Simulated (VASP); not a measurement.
InAs:

```
In As
1.0
     0.00000    3.05356    3.05356
     3.05356    0.00000    3.05356
     3.05356    3.05356    0.00000
In As
1 1
Direct
  0.25000 0.25000 0.25000
  0.00000 0.00000 0.00000
```

| Property | Result |
| --- | --- |
| Program | VASP 6.6.1 |
| Task | relaxation of cell and atoms |
| Functional | LDA |
| Potentials or basis | VASP PAW LDA potentials, release 64 (In_d, As) |
| Cutoff | 500 eV |
| k mesh | 10 × 10 × 10 |
| Occupations | gaussian, width 0.1 eV |
| Spin | no spin polarisation |

At the start: pressure -2.1 GPa; volume 28.47 Å³/atom.

Q: Where does the relaxation end?

A: Over 6 steps the energy falls by 7.0 meV/atom and the volume is 27.42 Å³/atom (-3.7 %); space group F-43m (No. 216, to 0.1 Å) before and after.

The path:
```
step  energy change (eV)  largest force (eV/Å)  pressure (GPa)  volume (Å³)
   1              0.0000                0.0000           -2.07        56.94
   2             -0.0112                0.0000            1.02        53.96
   3             -0.0140                0.0000           -0.01        54.85
   4             -0.0140                0.0000            0.04        54.81
   5             -0.0140                0.0000           -0.02        54.87
   6             -0.0140                0.0000            0.00        54.85
```

Final structure:
```
CELL_PARAMETERS angstrom
0.00000 3.01561 3.01561
3.01561 0.00000 3.01561
3.01561 3.01561 0.00000
ATOMIC_POSITIONS crystal
In 0.25000 0.25000 0.25000
As 0.00000 0.00000 0.00000
```

The LDA cell relaxation behind this (2 atoms in its input) took 78 s on one MPI rank of Intel Xeon (Emerald Rapids). Command: `mpirun -np 1 vasp_std > vasp.out`. The host was shared, so the time is rough.
